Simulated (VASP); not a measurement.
Si4Cl, 10 atoms in the cell. The cell holds a slab with vacuum, 10 atoms: a = 3.847 Å, b = 3.847 Å, c = 28.367 Å, α = 90.00°, β = 90.00°, γ = 120.00°. 

* Program: VASP 6.6.1
* Task: single point
* Functional: PBE
* Potentials or basis: VASP PAW PBE potentials, release 64 (Si, Cl)
* Cutoff: 400 eV
* k mesh: 9 × 9 × 1
* Occupations: gaussian, width 0.03 eV
* Spin: no spin polarisation
* Dipole correction: yes
* Further INCAR settings: ALGO = Normal; EDIFF = 1e-06; NBANDS = 34; NELMDL = -8

Potentials or basis: VASP PAW PBE potentials, release 64 (Si, Cl).

Launch:

```sh
$ cat potpaw_PBE.64/Si/POTCAR potpaw_PBE.64/Cl/POTCAR > POTCAR
$ mpirun -np 1 vasp_std > vasp.out
```

Hardware: 1 thread of Intel Xeon 8481C, with other jobs on the host.

Question: How long does it take, and how much memory?

Answer: Wall time 3.8 min on 1 thread of Intel Xeon 8481C (shared host), peak memory 0.41 GiB. Counts: scf iterations 21, k points 12.
